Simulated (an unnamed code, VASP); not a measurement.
# Two plane-wave programs on C19O2

```xyz
21
Lattice="7.3980 0.0000 0.0000 -3.6990 6.4069 0.0000 0.0000 0.0000 13.0000" Properties=species:S:1:pos:R:3 pbc="T T T"
C     0.0622   -0.0884    0.8131
C     1.3077    0.6253    0.8128
C    -1.1707    2.0472    0.8126
C     0.0748    2.7609    0.8134
C    -2.4039    4.1829    0.8132
C    -1.1582    4.8965    0.8128
C     2.5277   -0.0886    0.8127
C     3.7737    0.6252    0.8148
C     1.2948    2.0471    0.8139
C     2.5406    2.7610    0.8151
C     0.0619    4.1826    0.8137
C     1.3078    4.8963    0.8146
C     4.9945   -0.0885    0.8148
C     6.2403    0.6255    0.8133
C     3.7613    2.0475    0.8151
C     5.0072    2.7611    0.8133
C     2.5283    4.1830    0.8147
C     3.7741    4.8967    0.8138
C     4.0125    0.9257    4.2722
O     2.9401    0.4653    4.3242
O     5.0852    1.3861    4.2261
```

Alike in both runs: functional PBEsol; k mesh 2 × 2 × 1; occupations gaussian, width 0.02 eV; no spin polarisation.

The unnamed code relaxed the structure, and its values are those at the end. VASP's run is a single point on that final structure, the one shown.

```csv
,VASP,unnamed code
version,VASP 6.6.1,unnamed code
potentials or method,"VASP PAW PBE potentials, release 64 (C, O), cutoff 520 eV","scalar-relativistic, plane waves, PAW"
valence electrons in the cell,88,88
```

```csv
,VASP,unnamed code,unnamed code less VASP
rms of the force components (eV/Å),0.120,0.006,-0.1145
```

VASP's potentials were made for PBE, not for PBEsol. One of these differences is far larger than is usual between the two programs; its cause wasn't traced. The functional is the same, so the differences come from potentials, cutoffs and numerics. The unnamed code's warnings: xc potential rough in thin density.

The k mesh is coarse, so the values compare programs but aren't converged. Noted on VASP's run: the standard files for N, O and F lose accuracy on very short bonds.

Run times:

|  | unnamed code | VASP |
| --- | --- | --- |
| wall time | 5.8 min | not given |
| run on | 1 thread | 1 core |
| processor | Arm Neoverse V1 | Intel Xeon Platinum 8488C (Sapphire Rapids) |
| launch command | `dft run input.yaml --threads 1 --pin off --max-ram 3072MiB --backend cpu --events-out ev --progress --plain --runs-dir out` | `mpirun -np 1 vasp_std > vasp.out` |

Each run was timed once on a host shared with other jobs, which can slow it. The unnamed code's time covers its whole relaxation, of 40 steps. The unnamed code was a development build.
